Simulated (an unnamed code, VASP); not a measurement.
One calculation of Hg2O, two programs

```xyz
3
Lattice="3.6380 -0.2090 -0.0386 0.2422 3.6354 -0.0729 0.8597 0.8047 5.0536" Properties=species:S:1:pos:R:3 pbc="T T T"
Hg    1.2800    1.2307    0.9832
Hg    4.0902    3.7319    3.0851
O     2.5566    3.5158    4.5553
```

Alike in both runs: functional PBE; k mesh 10 × 10 × 8; occupations gaussian, width 0.1 eV; no spin polarisation.

The unnamed code relaxed the structure, and its values are those at the end. VASP's run is a single point on that final structure, the one shown.

```csv
,VASP,unnamed code
version,VASP 6.6.1,unnamed code
potentials or method,"VASP PAW PBE potentials, release 64 (Hg, O)","scalar-relativistic, plane waves, PAW"
plane-wave cutoff (eV),520,420
valence electrons in the cell,30,46
```

```csv
,VASP,unnamed code,unnamed code less VASP
gap on the k mesh at the Fermi level (eV),none,none,-
pressure (GPa),0.8,0.0,-0.76
rms of the force components (eV/Å),0.045,0.000,-0.0450
```

A gap of «none» marks a metal or a gap that the smearing closes. VASP's potentials hold 30 valence electrons a cell and the unnamed code's 46, so a difference there can come from the potentials and not from the codes.

Neither program's run includes spin-orbit coupling.

Run times:

- unnamed code: 256 s of wall time on 3 threads of an Arm Neoverse V1, started by `dft run input.yaml --threads 3 --pin off --max-ram 7680MiB --backend cpu --events-out ev --progress --plain --runs-dir out`.

Each time is that of a single run on a host shared with other jobs, which can slow it. The unnamed code's time covers its whole relaxation, of 10 steps. The unnamed code was a development build.
